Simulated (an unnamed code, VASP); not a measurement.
# Two plane-wave programs on ZnO

```xyz
2
Lattice="0.0000 2.1338 2.1338 2.1338 0.0000 2.1338 2.1338 2.1338 0.0000" Properties=species:S:1:pos:R:3 pbc="T T T"
Zn    0.0000    0.0000    0.0000
O     2.1338    2.1338    2.1338
```

Alike in both runs: functional r2SCAN; k mesh 12 × 12 × 12; occupations gaussian, width 0.02 eV; no spin polarisation.

The unnamed code relaxed the structure, and its values are those at the end. VASP's run is a single point on that final structure, the one shown.

```csv
,VASP,unnamed code
version,VASP 6.6.1,unnamed code
potentials or method,"VASP PAW PBE potentials, release 64 (Zn, O_h)","scalar-relativistic, plane waves, PAW"
plane-wave cutoff (eV),1480,500
valence electrons in the cell,18,18
```

|  | VASP | unnamed code | unnamed code less VASP |
| --- | --- | --- | --- |
| gap on the k mesh at the Fermi level (eV) | 1.55 | 1.57 | +0.016 |
| least direct gap on the mesh (eV) | 2.99 | 3.01 | +0.018 |
| pressure (GPa) | 1.2 | 0.0 | -1.24 |

VASP's potentials were made for PBE, not for r2SCAN.

Run times:

- unnamed code: 18 s of wall time on 1 thread of an AMD EPYC 7R43 (Zen 3), started by `dft run input.yaml --threads 1 --pin off --max-ram 2560MiB --backend cpu --events-out ev --progress --plain --runs-dir out`.

Each run was timed once on a host shared with other jobs, which can slow it. The unnamed code's time covers its whole relaxation, of 4 steps. The unnamed code was a development build. These times show the scale of the cost.
